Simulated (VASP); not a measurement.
Runs of VASP 6.6.1 on Si. The structure is that of space group I4_1/amd (No. 141), or close to it. The cells are those of the table. 

```csv
cell,gap on the mesh (eV),pressure (GPa)
"a = 3.637 Å, angles 97.8, 97.8, 136.8°, 2 atoms",none,(a)
"a = 3.577 Å, angles 97.8, 97.8, 136.8°, 2 atoms",none,5.7
"a = 3.546 Å, angles 97.8, 97.8, 136.8°, 2 atoms",none,9.4
"a = 3.607 Å, angles 97.8, 97.8, 136.8°, 2 atoms",none,2.4
"a = 3.667 Å, angles 97.8, 97.8, 136.8°, 2 atoms",none,(b)
```

Alike in all rows: task electric field gradients; level r2SCAN; potentials or basis VASP PAW PBE potentials, release 64 (Si); no spin polarisation; k mesh 16 × 16 × 16; cutoff (eV) 520; smearing fermi-dirac 0.08 eV.

Fill in the values left out.

(a) -0.4; (b) -2.9.

Caveats: the PAW data sets were made with another functional, which shifts forces and pressure a little; the cell stands under pressure (at least some runs).

A gap of «none» marks levels without a gap at the run's occupations.

Run times: 5 timed runs behind this (inputs of 2 atoms) took 5.1 to 5.7 min of wall time each (median 5.5 min), on one MPI rank of Intel Xeon 6975P-C (Granite Rapids). Launch command: `mpirun -np 1 vasp_std > vasp.out`. The hosts were shared with other jobs, which can slow a run.
